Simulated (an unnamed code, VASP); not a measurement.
One calculation of Hg, two programs

File INCAR:

```
SYSTEM = Hg
ALGO     = Normal         ! electronic algorithm
EDIFF    = 1E-6           ! SCF threshold, eV
EDIFFG   = -0.01          ! ionic threshold
ENCUT    = 600            ! plane-wave cutoff, eV
GGA      = RP             ! functional
IBRION   = 2              ! ionic algorithm
ISIF     = 3              ! what is computed and relaxed
ISMEAR   = -1             ! smearing method
LASPH    = .True.         ! aspherical terms in the spheres
LCHARG   = .False.        ! write CHGCAR
LREAL    = .False.        ! projectors in reciprocal space
LWAVE    = .False.        ! write WAVECAR
NELM     = 80             ! most SCF steps
NSW      = 80             ! ionic steps
PREC     = Accurate       ! precision mode
SIGMA    = 0.1            ! smearing width, eV
```

File KPOINTS:

```
k-points
0
Gamma
  11 11 6
  0 0 0
```

POSCAR

```
Hg
1.0
    3.1954827370      0.0000000000      0.0000000000
   -1.5977413685      2.7673692276      0.0000000000
    0.0000000000      0.0000000000      5.2182233095
Hg
2
Direct
    0.3333333333      0.6666666667      0.2500000000
    0.6666666667      0.3333333333      0.7500000000
```

Input for the unnamed code:

```yaml
crystal:
  lattice:
    - [3.195482737, 0.0, 0.0]
    - [-1.5977413685, 2.7673692276, 0.0]
    - [0.0, 0.0, 5.2182233095]
  atoms:
    - { symbol: Hg, position: [0.3333333333, 0.6666666667, 0.25] }
    - { symbol: Hg, position: [0.6666666667, 0.3333333333, 0.75] }
hamiltonian:
  xc: rpbe
  pseudopotentials:
    kind: paw
    paw:
      Hg: "pseudopotentials/Hg.paw"
basis:
  ecutwfc: 420
  fft_grid_basis: typed
kpoints:
  mp_grid: { grid: [11, 11, 6], shift: [0, 0, 0] }
magnetization:
  spin_polarized: false
scf:
  occupations: { method: fermi_dirac, width: 0.1 }
relax:
  max_steps: 60
  f_tol: 0.01
  cell: {}
output:
  write_density: true
  write_potential: true
  elf: true
  volumetric_format: npy
```

Alike in both runs: task relaxation of cell and atoms; functional RPBE; k mesh 11 × 11 × 6; occupations fermi-dirac, width 0.1 eV; no spin polarisation.

|  | VASP | unnamed code |
| --- | --- | --- |
| version | VASP 6.6.1 | unnamed code |
| potentials or method | VASP PAW PBE potentials, release 64 (Hg), cutoff 600 eV | plane waves (420 eV) with PAW, scalar-relativistic |
| valence electrons in the cell | 24 | 40 |

|  | VASP | unnamed code | unnamed code less VASP |
| --- | --- | --- | --- |
| gap on the k mesh at the Fermi level, each at its own relaxed structure (eV) | 3.99 | 4.12 | +0.135 |
| relaxed volume (Å³/atom) | 87.03 | 95.70 | +8.677 |
| relaxed cell length with the largest relative difference (Å) | 4.968 | 5.152 | +0.1844 |

VASP's potentials were made for PBE, not for RPBE. One of these differences is far larger than is usual between the two programs; its cause wasn't traced. VASP's potentials hold 24 valence electrons a cell and the unnamed code's 40, so a difference there can come from the potentials and not from the codes. The unnamed code's warnings: xc potential rough in thin density.

Spin-orbit coupling is off throughout. Noted on VASP's run: the volume moved by over 15 %.
